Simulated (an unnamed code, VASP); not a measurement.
# One calculation of BAs, two programs

```
B As
1.0
     3.37514    0.00000    0.00000
    -1.68757    2.92296    0.00000
     0.00000    0.00000   16.00000
B As
1 1
Cartesian
  0.0000 1.9486 8.0000
  1.6876 0.9743 8.0000
```

Alike in both runs: task single point; functional HSE06; k mesh 6 × 6 × 1; occupations gaussian, width 0.03 eV; no spin polarisation.

|  | VASP | unnamed code |
| --- | --- | --- |
| version | VASP 6.6.1 | unnamed code |
| potentials or method | VASP PAW PBE potentials, release 64 (B, As) | scalar-relativistic, plane waves, PAW |
| plane-wave cutoff (eV) | 420 | 420 |
| valence electrons in the cell | 8 | 18 |

|  | VASP | unnamed code | unnamed code less VASP |
| --- | --- | --- | --- |
| gap on the k mesh at the Fermi level (eV) | 1.17 | 1.17 | -0.005 |
| least direct gap on the mesh (eV) | 1.17 | 1.17 | -0.005 |

The functional is the same, so the differences come from potentials, cutoffs and numerics. VASP's potentials hold 8 valence electrons a cell and the unnamed code's 18, so a difference there can come from the potentials and not from the codes. The unnamed code's warnings: xc potential rough in thin density.

How long it took:

- unnamed code: 6.8 s of wall time on 4 threads of an Intel Xeon 6975P-C (Granite Rapids), started by `dft run input.yaml --threads 4 --pin off --max-ram 12288MiB --backend cpu --events-out ev --progress --plain --runs-dir out`.

Each time is that of a single run on a host shared with other jobs, which can slow it. A time includes anything else that the run computed. The unnamed code was a development build.
